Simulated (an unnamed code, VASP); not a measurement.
Two plane-wave programs on Mo

```xyz
1
Lattice="-1.4779 1.6335 1.5557 1.4779 -1.6335 1.5557 1.4779 1.6335 -1.5557" Properties=species:S:1:pos:R:3 pbc="T T T"
Mo    0.0000    0.0000    0.0000
```

Alike in both runs: task single point; functional LDA; k mesh 20 × 20 × 20; occupations gaussian, width 0.15 eV; no spin polarisation; Hubbard terms Mo d U = 8.0 eV.

```csv
,VASP,unnamed code
version,VASP 6.6.1,unnamed code
potentials or method,"VASP PAW LDA potentials, release 64 (Mo_sv)","scalar-relativistic, plane waves, PAW"
plane-wave cutoff (eV),500,420
valence electrons in the cell,14,14
```

|  | VASP | unnamed code | unnamed code less VASP |
| --- | --- | --- | --- |
| gap on the k mesh at the Fermi level (eV) | none | none | - |
| pressure (GPa) | 25.0 | 20.4 | -4.59 |
| traceless stress, the component that is largest in VASP (GPa) | 18.57 | 16.84 | -1.730 |

The unnamed code warns that its potentials were made for another functional, while VASP's fit it. LDA's correlation is that of Perdew and Zunger in VASP and of Perdew and Wang (1992) in the unnamed code. The programs project onto different local orbitals, so the same U acts differently, and such runs can settle in different states. A gap of «none» marks a metal or a gap that the smearing closes. The unnamed code's warnings: filled band counts differ across k points.

Time and hardware:

- unnamed code: 41 s of wall time on 1 thread of an Arm Neoverse N1, started by `dft run input.yaml --threads 1 --pin off --max-ram 2048MiB --backend cpu --events-out ev --progress --plain --runs-dir out`.

Each time is that of a single run on a host shared with other jobs, which can slow it. A run may also have computed things that aren't shown. The unnamed code was a development build.
